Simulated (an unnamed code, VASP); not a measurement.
**LiF: VASP beside the unnamed code**

File INCAR:

```
SYSTEM = LiF
PREC = Accurate
ENCUT = 520
EDIFF = 1E-6
ISMEAR = 0
SIGMA = 0.02
LREAL = .FALSE.
LASPH = .TRUE.
NELM = 80
ALGO = Normal
ISIF = 2
LWAVE = .FALSE.
LCHARG = .FALSE.
GGA = PE
NBANDS = 30
```

File KPOINTS:

```
Automatic mesh
0
G
  8 8 8
  0 0 0
```

The input POSCAR:

```
LiF
1.0
   -3.3085077793      3.3085077793      2.0183108029
    3.3085077793     -3.3085077793      2.0183108029
    3.3085077793      3.3085077793     -2.0183108029
Li F
4 4
Direct
    0.8536319426      0.6463680574      0.5000000000
    0.6463680574      0.1463680574      0.7927361149
    0.3536319426      0.8536319426      0.2072638851
    0.1463680574      0.3536319426      0.5000000000
    0.3497424488      0.1502575512      0.5000000000
    0.6502575512      0.8497424488      0.5000000000
    0.1502575512      0.6502575512      0.8005151024
    0.8497424488      0.3497424488      0.1994848976
```

Input for the unnamed code:

```yaml
crystal:
  lattice:
    - [-3.3085077793, 3.3085077793, 2.0183108029]
    - [3.3085077793, -3.3085077793, 2.0183108029]
    - [3.3085077793, 3.3085077793, -2.0183108029]
  atoms:
    - { symbol: Li, position: [0.8536319426, 0.6463680574, 0.5] }
    - { symbol: Li, position: [0.6463680574, 0.1463680574, 0.7927361149] }
    - { symbol: Li, position: [0.3536319426, 0.8536319426, 0.2072638851] }
    - { symbol: Li, position: [0.1463680574, 0.3536319426, 0.5] }
    - { symbol: F, position: [0.3497424488, 0.1502575512, 0.5] }
    - { symbol: F, position: [0.6502575512, 0.8497424488, 0.5] }
    - { symbol: F, position: [0.1502575512, 0.6502575512, 0.8005151024] }
    - { symbol: F, position: [0.8497424488, 0.3497424488, 0.1994848976] }
basis:
  ecutwfc: 420
kpoints:
  mp_grid: { grid: [8, 8, 8] }
  band_path:
    path:
      - [[0.0, 0.0, 0.0], [0.0, 0.0, 0.5], [-0.5, 0.5, 0.5], [0.0, 0.0, 0.0], [0.34303616, 0.34303616, -0.34303616]]
      - [[-0.34303616, 0.65696384, 0.34303616], [-0.5, 0.5, 0.5]]
      - [[0.0, 0.0, 0.5], [0.25, 0.25, 0.25], [0.0, 0.5, 0.0], [0.0, 0.0, 0.0]]
    npoints: 14
hamiltonian:
  xc: pbe
scf:
  occupations: { method: gaussian, width: 0.02 }
  n_extra_bands: 20
output:
  forces: true
  stress: true
  eigenvalues: true
  populations: true
  dos: { projected: true, de: 0.02, nscf_kmesh: { grid: [12, 12, 12] } }
  bader: true
  write_density: true
  write_potential: true
  elf: true
  volumetric_format: npy
```

Alike in both runs: task single point; functional PBE; k mesh 8 × 8 × 8; occupations gaussian, width 0.02 eV; no spin polarisation.

|  | VASP | unnamed code |
| --- | --- | --- |
| version | VASP 6.6.1 | unnamed code |
| potentials or method | VASP PAW PBE potentials, release 64 (Li_sv, F) | scalar-relativistic, plane waves, PAW |
| plane-wave cutoff (eV) | 520 | 420 |
| valence electrons in the cell | 40 | 40 |

```tsv
	VASP	unnamed code	unnamed code less VASP
gap on the k mesh at the Fermi level (eV)	6.90	6.91	+0.009
least direct gap on the mesh (eV)	6.90	6.91	+0.009
```

Noted on VASP's run: the cutoff is under 1.25 times that of the potentials, so the pressure is a little rough.

How long it took:

- unnamed code: 88 s of wall time on 1 thread of an Arm Neoverse V1, started by `dft run input.yaml --threads 1 --pin off --max-ram 2560MiB --backend cpu --events-out ev --progress --plain --runs-dir out`.

Each time is that of a single run on a host shared with other jobs, which can slow it. A time includes anything else that the run computed. The unnamed code was a development build.
